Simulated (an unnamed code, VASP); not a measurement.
## One calculation of AlB2N3, two programs

```xyz
6
Lattice="-1.3554 1.3554 5.9445 1.3554 -1.3554 5.9445 1.3554 1.3554 -5.9445" Properties=species:S:1:pos:R:3 pbc="T T T"
B     0.0000    0.0000    9.8019
B     0.0000    0.0000    2.0871
N     1.3554    0.0000    2.9722
N     0.0000    1.3554    1.2153
N     0.0000    1.3554    4.7292
Al    0.0000    0.0000    5.9445
```

Alike in both runs: task single point; functional PBE; k mesh 12 × 12 × 12; occupations fermi-dirac, width 0.02 eV; no spin polarisation.

|  | VASP | unnamed code |
| --- | --- | --- |
| version | VASP 6.6.1 | unnamed code |
| potentials or method | VASP PAW PBE potentials, release 64 (B, N, Al) | plane waves, PAW |
| plane-wave cutoff (eV) | 520 | 420 |
| valence electrons in the cell | 24 | 24 |

```csv
,VASP,unnamed code,unnamed code less VASP
gap on the k mesh at the Fermi level (eV),3.25,3.26,+0.009
pressure (GPa),4.7,4.7,+0.03
rms of the force components (eV/Å),0.091,0.095,+0.0040
```

The functional is the same, so the differences come from potentials, cutoffs and numerics.

Time and hardware:

|  | VASP | unnamed code |
| --- | --- | --- |
| wall time | not given | 15 s |
| run on | 1 core | 4 threads |
| processor | Intel Xeon 8259CL | Intel Xeon at 2.5 GHz (Skylake/Cascade Lake) |
| launch command | `mpirun -np 1 vasp_std > vasp.out` | `dft run input.yaml --threads 4 --pin off --max-ram 6451MiB --backend cpu --events-out ev --progress --plain --runs-dir out` |

Each time is that of a single run on a shared host, so it is rough. A run may also have computed things that aren't shown. The unnamed code was a development build.
